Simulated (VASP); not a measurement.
A run of VASP 6.6.1 is set up as follows.

File INCAR:

```
SYSTEM = TiB2
ALGO = Normal ; EDIFF = 1E-7
EDIFFG = -0.05 ; ENCUT = 500
GGA = PE ; GGA_COMPAT = .FALSE.
IBRION = 2 ; ISIF = 3
ISMEAR = 0 ; LASPH = .TRUE.
LCHARG = .FALSE. ; LREAL = .FALSE.
LWAVE = .FALSE. ; NELM = 120
NELMIN = 4 ; NSW = 80
PREC = Accurate ; SIGMA = 0.1
```

File KPOINTS:

```
k-points
0
G
  9 9 6
  0 0 0
```

Contents of POSCAR:

```
TiB2
1.0
    3.0795141415      0.0000000000      0.0000000000
   -1.5397570708      2.6669374779      0.0000000000
    0.0000000000      0.0000000000      3.4404160239
Ti B
1 2
Direct
    0.0000000000      0.0000000000      0.0000000000
    0.3333333333      0.6666666667      0.5000000000
    0.6666666667      0.3333333333      0.5000000000
```

Potentials or basis: VASP PAW PBE potentials, release 64 (Ti_sv, B).

Run with:

```bash
$ cat potpaw_PBE.64/Ti_sv/POTCAR potpaw_PBE.64/B/POTCAR > POTCAR
$ mpirun -np 1 vasp_std > vasp.out
```

(1) Predict the space group after relaxing (to 0.1 Å).

(2) What does it give for the relaxed volume?

(3) What does it give for the band gap on the k mesh?

Results:

(1) P6/mmm (No. 191).

(2) 8.55 Å³/atom.

(3) zero (bands 9 and 10 overlap by 0.37 eV).

Time and hardware: the PBE cell relaxation behind this (3 atoms in its input) took 66 s of wall time on one MPI rank of Intel Xeon Platinum 8259CL (Skylake/Cascade Lake). The host was shared, so the time is rough.
